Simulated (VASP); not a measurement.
# Hg (Pm-3m) in VASP: a series of runs

The runs below take Hg through electric field gradients, with PBE, PBEsol.

Program: VASP 6.6.1. These are calculated values, not measurements. Logs are shortened: lines on timing, memory, paths and dates and some standing lists are left out, and cuts for length are marked.

**1. The cell of the first run**

The structure is cubic, space group Pm-3m (No. 221). The conventional cell has a = 3.031 Å, b = 3.031 Å, c = 3.031 Å, α = 90.00°, β = 90.00°, γ = 90.00°. Within 4.0 Å of Hg (site symmetry m-3m) lie 6 Hg at 3.03 Å.

**2. Electric field gradients, PBE (27.85 Å³/atom)**

INCAR reads:

```
  PREC = Accurate
  ENCUT = 520
  EDIFF = 1E-8
  ISMEAR = -1
  SIGMA = 0.05
  LREAL = F
  LASPH = T
  NELM = 80
  ALGO = Normal
  ISIF = 2
  LWAVE = F
  LCHARG = F
  GGA = PE
  LEFG = T
  NBANDS = 12
```

KPOINTS reads:

```
regular mesh
0
Gamma
  12 12 12
```

POSCAR reads:

```
Hg
1.0
    3.0309897186      0.0000000000      0.0000000000
    0.0000000000      3.0309897186      0.0000000000
    0.0000000000      0.0000000000      3.0309897186
Hg
1
Direct
    0.0000000000      0.0000000000      0.0000000000
```

Potentials or basis: VASP PAW PBE potentials, release 64 (Hg).

Started as:

```console
$ cat potpaw_PBE.64/Hg/POTCAR > POTCAR
$ mpirun -np 1 vasp_std > vasp.out
```

OUTCAR:

```text
PREC = Accurate
   ENCUT = 520
   EDIFF = 1E-8
   ISMEAR = -1
   LREAL = F
   LASPH = T
   NELM = 80
   ISIF = 2
   GGA = PE

 ion  position               nearest neighbor table
   1  0.000  0.000  0.000-

  LATTYP: Found a simple cubic cell.
 ALAT       =     3.0309897186

  Lattice vectors:

 A1 = (   3.0309897186,   0.0000000000,   0.0000000000)
 A2 = (   0.0000000000,   3.0309897186,   0.0000000000)
 A3 = (   0.0000000000,   0.0000000000,   3.0309897186)

Analysis of symmetry for initial positions (statically):
=====================================================================
 Subroutine PRICEL returns:
 Original cell was already a primitive cell.

 Routine SETGRP: Setting up the symmetry group for a
 simple cubic supercell.

 Subroutine GETGRP returns: Found 48 space group operations
 (whereof 48 operations were pure point group operations)
 out of a pool of 48 trial point group operations.

The static configuration has the point symmetry O_h .

Analysis of symmetry for dynamics (positions and initial velocities):
=====================================================================
 Subroutine PRICEL returns:
 Original cell was already a primitive cell.

 Routine SETGRP: Setting up the symmetry group for a
 simple cubic supercell.

 Subroutine GETGRP returns: Found 48 space group operations
 (whereof 48 operations were pure point group operations)
 out of a pool of 48 trial point group operations.

The dynamic configuration has the point symmetry O_h .

 Subroutine INISYM returns: Found 48 space group operations
 (whereof 48 operations are pure point group operations),
 and found     1 'primitive' translations

----------------------------------------------------------------------------------------

                                     Primitive cell

  volume of cell :      27.8454

  direct lattice vectors                    reciprocal lattice vectors
     3.030989719  0.000000000  0.000000000     0.329925237  0.000000000  0.000000000
     0.000000000  3.030989719  0.000000000     0.000000000  0.329925237  0.000000000
     0.000000000  0.000000000  3.030989719     0.000000000  0.000000000  0.329925237

  length of vectors
[... 123 lines left out ...]
  ---------------------------------------------------
  free energy    TOTEN  =        -0.15272110 eV

  energy without entropy =       -0.14969266  energy(sigma->0) =       -0.15120688

 E-fermi :   1.6966     XC(G=0):  -9.8740

 val. band max:        1.6721093467   @ k =   0.5000   0.3333   0.3333
 cond. band min:       1.7811328101   @ k =   0.4167   0.0833   0.0833
 fundamental gap:      0.1090234634
 Fermi energy:         1.6966362579

 k-point     1 :       0.0000    0.0000    0.0000
  band No.  band energies     occupation
      1      -6.4414      2.00000
      2      -6.1809      2.00000
      3      -6.1809      2.00000
      4      -4.2140      2.00000
      5      -4.2140      2.00000
      6      -4.2140      2.00000
      7      11.5704      0.00000
      8      11.5704      0.00000
      9      11.5704      0.00000
     10      14.9165      0.00000
     11      16.7440      0.00000
     12      16.7440      0.00000
[... 331 lines left out ...]
 k-point    24 :       0.4167    0.3333    0.0000
  band No.  band energies     occupation
      1      -5.8077      2.00000
      2      -5.6533      2.00000
      3      -4.7191      2.00000
      4      -4.6001      2.00000
      5      -4.2801      2.00000
      6      -0.7884      2.00000
      7       3.3768      0.00000
      8       6.4527      0.00000
      9      11.0879      0.00000
     10      17.6544      0.00000
     11      17.8927      0.00000
     12      19.8693      0.00000

 [... further k-points ...]

------------------------ aborting loop because EDIFF is reached ----------------------------------------

  FORCE on cell =-STRESS in cart. coord.  units (eV):
  Direction    XX          YY          ZZ          XY          YZ          ZX
  --------------------------------------------------------------------------------------
  -------------------------------------------------------------------------------------
  Total        0.2702160      0.2702160      0.2702160      0.0000000      0.0000000     -0.0000000
  in kB       15.5477734     15.5477734     15.5477734      0.0000000      0.0000000     -0.0000000
  external PRESSURE =      15.5477734 kB  Pullay stress =       0.0000000 kB

 VOLUME and BASIS-vectors are now :
 -----------------------------------------------------------------------------
  energy-cutoff  :      520.00
  volume of cell :       27.85
      direct lattice vectors                 reciprocal lattice vectors
     3.030989719  0.000000000  0.000000000     0.329925237  0.000000000  0.000000000
     0.000000000  3.030989719  0.000000000     0.000000000  0.329925237  0.000000000
     0.000000000  0.000000000  3.030989719     0.000000000  0.000000000  0.329925237

 POSITION                                       TOTAL-FORCE (eV/Angst)
 -----------------------------------------------------------------------------------
      0.00000      0.00000      0.00000         0.000000      0.000000      0.000000
 -----------------------------------------------------------------------------------
    total drift:                                0.000000      0.000000      0.000000

  FREE ENERGIE OF THE ION-ELECTRON SYSTEM (eV)
  ---------------------------------------------------
  free  energy   TOTEN  =        -0.1527211025 eV

  energy  without entropy=       -0.1496926638  energy(sigma->0) =       -0.15120688

 Electric field gradients (V/A^2)
---------------------------------------------------------------------
 ion       V_xx      V_yy      V_zz      V_xy      V_xz      V_yz
---------------------------------------------------------------------
   1       0.000     0.000    -0.000    -0.000     0.000    -0.000
---------------------------------------------------------------------

 Electric field gradients after diagonalization (V/A^2)
 (convention: |V_zz| > |V_xx| > |V_yy|)
----------------------------------------------------------------------
 ion       V_xx      V_yy      V_zz     asymmetry (V_yy - V_xx)/ V_zz
----------------------------------------------------------------------
   1       0.000     0.000    -0.000       0.030
----------------------------------------------------------------------

           NMR quadrupolar parameters

 Cq : quadrupolar parameter    Cq=e*Q*V_zz/h
 eta: asymmetry parameters     (V_yy - V_xx)/ V_zz
 Q  : nuclear electric quadrupole moment in mb (millibarn)
----------------------------------------------------------------------
 ion       Cq(MHz)       eta       Q (mb)
----------------------------------------------------------------------
   1      -0.000       0.030       1.000
----------------------------------------------------------------------
```

Wall time 5.9 s (1 thread of Intel Xeon 6975P-C (Granite Rapids), shared host); peak memory 0.15 GiB.

What came out:

```yaml
Free_energy: -0.1527 eV
Pressure: 1.6 GPa
Band_gap_on_the_k_mesh: zero (bands 6 and 7 overlap by 5.93 eV)
Largest_electric_field_gradient_by_atom: zero within the noise of the run
```

Caveat: spin-orbit coupling is left out, which moves the levels of the heavy elements.

**3. Electric field gradients, PBE (28.72 Å³/atom)**

This run uses another cell than the first one, of 28.72 Å³/atom.

INCAR reads:

```
PREC = Accurate
ENCUT = 520
EDIFF = 1E-8
ISMEAR = -1
SIGMA = 0.05
LREAL = F
LASPH = T
NELM = 60
ALGO = Normal
ISIF = 2
LWAVE = F
LCHARG = F
GGA = PE
LEFG = T
NBANDS = 12
```

KPOINTS reads:

```
Automatic mesh
0
Gamma
  12 12 12
```

POSCAR reads:

```
Hg
1.0
    3.0623543439      0.0000000000      0.0000000000
    0.0000000000      3.0623543439      0.0000000000
    0.0000000000      0.0000000000      3.0623543439
Hg
1
Direct
    0.0000000000      0.0000000000      0.0000000000
```

Potentials or basis: VASP PAW PBE potentials, release 64 (Hg).

Started as:

```console
$ cat potpaw_PBE.64/Hg/POTCAR > POTCAR
$ mpirun -np 1 vasp_std > vasp.out
```

OUTCAR:

```text
PREC = Accurate
   ENCUT = 520
   EDIFF = 1E-8
   ISMEAR = -1
   LREAL = F
   LASPH = T
   NELM = 60
   ISIF = 2
   GGA = PE

 ion  position               nearest neighbor table
   1  0.000  0.000  0.000-

  LATTYP: Found a simple cubic cell.
 ALAT       =     3.0623543439

  Lattice vectors:

 A1 = (   3.0623543439,   0.0000000000,   0.0000000000)
 A2 = (   0.0000000000,   3.0623543439,   0.0000000000)
 A3 = (   0.0000000000,   0.0000000000,   3.0623543439)

Analysis of symmetry for initial positions (statically):
=====================================================================
 Subroutine PRICEL returns:
 Original cell was already a primitive cell.

 Routine SETGRP: Setting up the symmetry group for a
 simple cubic supercell.

 Subroutine GETGRP returns: Found 48 space group operations
 (whereof 48 operations were pure point group operations)
[... 540 lines left out ...]

 VOLUME and BASIS-vectors are now :
 -----------------------------------------------------------------------------
  energy-cutoff  :      520.00
  volume of cell :       28.72
      direct lattice vectors                 reciprocal lattice vectors
     3.062354344  0.000000000  0.000000000     0.326546143  0.000000000  0.000000000
     0.000000000  3.062354344  0.000000000     0.000000000  0.326546143  0.000000000
     0.000000000  0.000000000  3.062354344     0.000000000  0.000000000  0.326546143

 POSITION                                       TOTAL-FORCE (eV/Angst)
 -----------------------------------------------------------------------------------
      0.00000      0.00000      0.00000         0.000000      0.000000      0.000000
 -----------------------------------------------------------------------------------
    total drift:                                0.000000     -0.000000      0.000000

  FREE ENERGIE OF THE ION-ELECTRON SYSTEM (eV)
  ---------------------------------------------------
  free  energy   TOTEN  =        -0.1593345927 eV

  energy  without entropy=       -0.1562238856  energy(sigma->0) =       -0.15777924

 Electric field gradients (V/A^2)
---------------------------------------------------------------------
 ion       V_xx      V_yy      V_zz      V_xy      V_xz      V_yz
---------------------------------------------------------------------
   1      -0.000    -0.000    -0.000     0.000    -0.000    -0.000
---------------------------------------------------------------------

 Electric field gradients after diagonalization (V/A^2)
 (convention: |V_zz| > |V_xx| > |V_yy|)
----------------------------------------------------------------------
 ion       V_xx      V_yy      V_zz     asymmetry (V_yy - V_xx)/ V_zz
----------------------------------------------------------------------
   1      -0.000    -0.000    -0.000      -0.092
----------------------------------------------------------------------

           NMR quadrupolar parameters

 Cq : quadrupolar parameter    Cq=e*Q*V_zz/h
 eta: asymmetry parameters     (V_yy - V_xx)/ V_zz
 Q  : nuclear electric quadrupole moment in mb (millibarn)
----------------------------------------------------------------------
 ion       Cq(MHz)       eta       Q (mb)
----------------------------------------------------------------------
   1      -0.000      -0.092       1.000
----------------------------------------------------------------------
```

Wall time 6.1 s (1 thread of Intel Xeon 6975P-C (Granite Rapids), shared host); peak memory 0.15 GiB.

Results:

| Item | Value |
| --- | --- |
| Free energy | -0.1593 eV |
| Pressure | 0.7 GPa |
| Band gap on the k mesh | zero (bands 6 and 7 overlap by 5.49 eV) |
| Largest electric field gradient by atom | zero within the noise of the run |

Levels at points of the mesh, in eV from the Fermi level:
```csv
k point,band 4,band 5,band 6,band 7,band 8,band 9
"(0.00, 0.00, 0.00)",-5.92,-5.92,-5.92,9.68,9.68,9.68
"(0.50, 0.00, 0.00)",-6.50,-5.87,-2.90,-1.48,13.25,13.25
"(0.50, 0.50, 0.00)",-6.41,-5.38,0.34,1.53,1.53,7.14
"(0.50, 0.50, 0.50)",-5.35,-5.35,4.01,4.59,4.59,4.59
```

Caveat: spin-orbit coupling is left out, which moves the levels of the heavy elements.

**4. Electric field gradients, PBE**

This run uses another cell than the first one, of 29.61 Å³/atom.

INCAR reads:

```
PREC = Accurate ; ENCUT = 520
EDIFF = 1E-8 ; ISMEAR = -1
SIGMA = 0.05 ; LREAL = F
LASPH = T ; NELM = 60
ALGO = Normal ; ISIF = 2
LWAVE = F ; LCHARG = F
GGA = PE ; LEFG = T
NBANDS = 12
```

KPOINTS reads:

```
regular mesh
0
Gamma
  12 12 12
```

POSCAR reads:

```
Hg
1.0
    3.0936050160      0.0000000000      0.0000000000
    0.0000000000      3.0936050160      0.0000000000
    0.0000000000      0.0000000000      3.0936050160
Hg
1
Direct
    0.0000000000      0.0000000000      0.0000000000
```

Potentials or basis: VASP PAW PBE potentials, release 64 (Hg).

Started as:

```console
$ cat potpaw_PBE.64/Hg/POTCAR > POTCAR
$ mpirun -np 1 vasp_std > vasp.out
```

OUTCAR:

```text
PREC = Accurate
   ENCUT = 520
   EDIFF = 1E-8
   ISMEAR = -1
   LREAL = F
   LASPH = T
   NELM = 60
   ISIF = 2
   GGA = PE

 ion  position               nearest neighbor table
   1  0.000  0.000  0.000-

  LATTYP: Found a simple cubic cell.
 ALAT       =     3.0936050160

  Lattice vectors:

 A1 = (   3.0936050160,   0.0000000000,   0.0000000000)
 A2 = (   0.0000000000,   3.0936050160,   0.0000000000)
 A3 = (   0.0000000000,   0.0000000000,   3.0936050160)

Analysis of symmetry for initial positions (statically):
[... 564 lines left out ...]

  FREE ENERGIE OF THE ION-ELECTRON SYSTEM (eV)
  ---------------------------------------------------
  free  energy   TOTEN  =        -0.1620152584 eV

  energy  without entropy=       -0.1581020048  energy(sigma->0) =       -0.16005863

 Electric field gradients (V/A^2)
---------------------------------------------------------------------
 ion       V_xx      V_yy      V_zz      V_xy      V_xz      V_yz
---------------------------------------------------------------------
   1      -0.000    -0.000     0.000     0.000     0.000     0.000
---------------------------------------------------------------------

 Electric field gradients after diagonalization (V/A^2)
 (convention: |V_zz| > |V_xx| > |V_yy|)
----------------------------------------------------------------------
 ion       V_xx      V_yy      V_zz     asymmetry (V_yy - V_xx)/ V_zz
----------------------------------------------------------------------
   1      -0.000    -0.000     0.000       0.042
----------------------------------------------------------------------

           NMR quadrupolar parameters

 Cq : quadrupolar parameter    Cq=e*Q*V_zz/h
 eta: asymmetry parameters     (V_yy - V_xx)/ V_zz
 Q  : nuclear electric quadrupole moment in mb (millibarn)
----------------------------------------------------------------------
 ion       Cq(MHz)       eta       Q (mb)
----------------------------------------------------------------------
   1       0.000       0.042       1.000
----------------------------------------------------------------------
```

It took 6.1 s on 1 thread of Intel Xeon 6975P-C (Granite Rapids), shared host; peak memory 0.15 GiB.

Results:

| Item | Value |
| --- | --- |
| Free energy | -0.1620 eV |
| Pressure | 0.1 GPa |
| Band gap on the k mesh | zero (bands 6 and 7 overlap by 5.07 eV) |
| Largest electric field gradient by atom | zero within the noise of the run |

Caveat: spin-orbit coupling is left out, which moves the levels of the heavy elements.

(Part 1 of 2 ends here.)
